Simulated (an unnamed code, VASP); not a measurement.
# Mg2CdO3 in VASP and in the unnamed code

```
Mg Cd O
1.0
     1.56011   -2.70240   -0.00017
    -4.67806   -2.70107   -0.00012
     0.00010   -0.00051   -7.78118
Mg Cd O
4 2 6
Direct
  0.99983 0.66671 0.15616
  0.49986 0.16666 0.15616
  0.50019 0.83330 0.84384
  0.00018 0.33328 0.84384
  0.00002 0.99998 0.50001
  0.50001 0.49998 0.50001
  0.49984 0.83325 0.30511
  0.99981 0.33329 0.30510
  0.00014 0.66673 0.69490
  0.50016 0.16675 0.69485
  0.99995 0.00007 0.00000
  0.50000 0.50001 0.00000
```

Change from the starting cell: cell x2, atoms moved at random (sigma 0.15 Å) and cell strained at random (1.5 %), then relaxed without symmetry.

Alike in both runs: functional PBE; k mesh 4 × 4 × 2; occupations gaussian, width 0.1 eV; no spin polarisation.

The unnamed code relaxed the structure, and its values are those at the end. VASP's run is a single point on that final structure, the one shown.

```csv
,VASP,unnamed code
version,VASP 6.6.1,unnamed code
potentials or method,"VASP PAW PBE potentials, release 64 (Mg, Cd, O)","scalar-relativistic, plane waves, PAW"
plane-wave cutoff (eV),520,420
valence electrons in the cell,68,116
```

|  | VASP | unnamed code | unnamed code less VASP |
| --- | --- | --- | --- |
| gap on the k mesh at the Fermi level (eV) | 1.93 | 1.95 | +0.018 |
| least direct gap on the mesh (eV) | 2.07 | 2.08 | +0.017 |
| pressure (GPa) | 0.1 | 0.0 | -0.18 |
| rms of the force components (eV/Å) | 0.044 | 0.010 | -0.0345 |

The functional is the same, so the differences come from potentials, cutoffs and numerics. VASP's potentials hold 68 valence electrons a cell and the unnamed code's 116, so a difference there can come from the potentials and not from the codes.

The k mesh is coarse, so the values compare programs but aren't converged.

Time and hardware:

- unnamed code: 206 s of wall time on 1 thread of an Arm Neoverse N1, started by `dft run input.yaml --threads 1 --pin off --max-ram 2560MiB --backend cpu --events-out ev --progress --plain --runs-dir out`.

Each run was timed once on a host shared with other jobs, which can slow it. The unnamed code's time covers its whole relaxation, of 6 steps. The unnamed code was a development build. These times show the scale of the cost.
